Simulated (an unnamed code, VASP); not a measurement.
# Two plane-wave programs on CsMo4Pb

```xyz
6
Lattice="0.0000 3.9593 3.9593 3.9593 0.0000 3.9593 3.9593 3.9593 0.0000" Properties=species:S:1:pos:R:3 pbc="T T T"
Cs    0.0000    0.0000    0.0000
Mo    4.9801    2.9384    4.9801
Mo    4.9801    4.9801    2.9384
Mo    2.9384    2.9384    2.9384
Mo    2.9384    4.9801    4.9801
Pb    5.9389    5.9389    5.9389
```

Alike in both runs: functional PBE; k mesh 8 × 8 × 8; occupations gaussian, width 0.1 eV; no spin polarisation.

The unnamed code relaxed the structure, and its values are those at the end. VASP's run is a single point on that final structure, the one shown.

|  | VASP | unnamed code |
| --- | --- | --- |
| version | VASP 6.6.1 | unnamed code |
| potentials or method | VASP PAW PBE potentials, release 64 (Cs_sv, Mo_sv, Pb_d) | scalar-relativistic, plane waves, PAW |
| plane-wave cutoff (eV) | 520 | 420 |
| valence electrons in the cell | 79 | 79 |

|  | VASP | unnamed code | unnamed code less VASP |
| --- | --- | --- | --- |
| gap on the k mesh at the Fermi level (eV) | none | none | - |
| pressure (GPa) | 0.5 | 0.0 | -0.49 |
| rms of the force components (eV/Å) | 0.008 | 0.000 | -0.0078 |

A gap of «none» marks a metal or a gap that the smearing closes. The functional is the same, so the differences come from potentials, cutoffs and numerics.

Spin-orbit coupling is off throughout.

Time and hardware:

|  | unnamed code | VASP |
| --- | --- | --- |
| wall time | 134 s | not given |
| run on | 1 thread | 1 core |
| processor | Arm Neoverse V1 | AMD EPYC 9R45 (Zen 5) |
| launch command | `dft run input.yaml --threads 1 --pin off --max-ram 2560MiB --backend cpu --events-out ev --progress --plain --runs-dir out` | `mpirun -np 1 vasp_std > vasp.out` |

Each time is that of a single run on a host shared with other jobs, which can slow it. The unnamed code's time covers its whole relaxation, of 7 steps. The unnamed code was a development build. These times show the scale of the cost.
